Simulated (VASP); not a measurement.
Here is a VASP 6.6.1 calculation.

The input INCAR:

```
SYSTEM = SiS2
PREC = Accurate
ENCUT = 500
EDIFF = 1E-6
ISMEAR = 0
SIGMA = 0.01
LREAL = .FALSE.
LASPH = .TRUE.
NELM = 120
ALGO = Normal
ISIF = 2
LWAVE = .FALSE.
LCHARG = .TRUE.
GGA = PE
LELF = .TRUE.
LVHAR = .TRUE.
NBANDS = 15
GGA_COMPAT = .FALSE.
```

The input KPOINTS:

```
regular mesh
0
G
  10 10 10
  0 0 0
```

The input POSCAR:

```
SiS2
1.0
    1.6410605769      0.9474667659      5.9318987754
   -1.6410605769      0.9474667659      5.9318987754
    0.0000000000     -1.8949335317      5.9318987754
Si S
1 2
Direct
    0.0000000000      0.0000000000      0.0000000000
    0.2596321465      0.2596321465      0.2596321465
    0.7403678535      0.7403678535      0.7403678535
```

Potentials or basis: VASP PAW PBE potentials, release 64 (Si, S).

Command:

```sh
$ cat potpaw_PBE.64/Si/POTCAR potpaw_PBE.64/S/POTCAR > POTCAR
$ mpirun -np 1 vasp_std > vasp.out
```

**Question.** Predict the largest force.

**Answer.** 0.128 eV/Å.

**Question.** Estimate the band gap on the k mesh.

**Answer.** 1.23 eV, indirect (least direct gap 1.77 eV).

**Question.** What does it give for the pressure?

**Answer.** 2.3 GPa.

Forces on the atoms (eV/Å):
```
Si   0.000  0.000  0.000
S    0.000  0.000 -0.128
S    0.000  0.000  0.128
```

A k mesh can miss the band edges. A hybrid or GW would open this gap; PBE tends to underestimate it.

Cost: the PBE single point behind this (3 atoms in its input) needed 4.9 min (wall time) on one MPI rank of Intel Xeon 8259CL. The host was shared, so the time is rough.
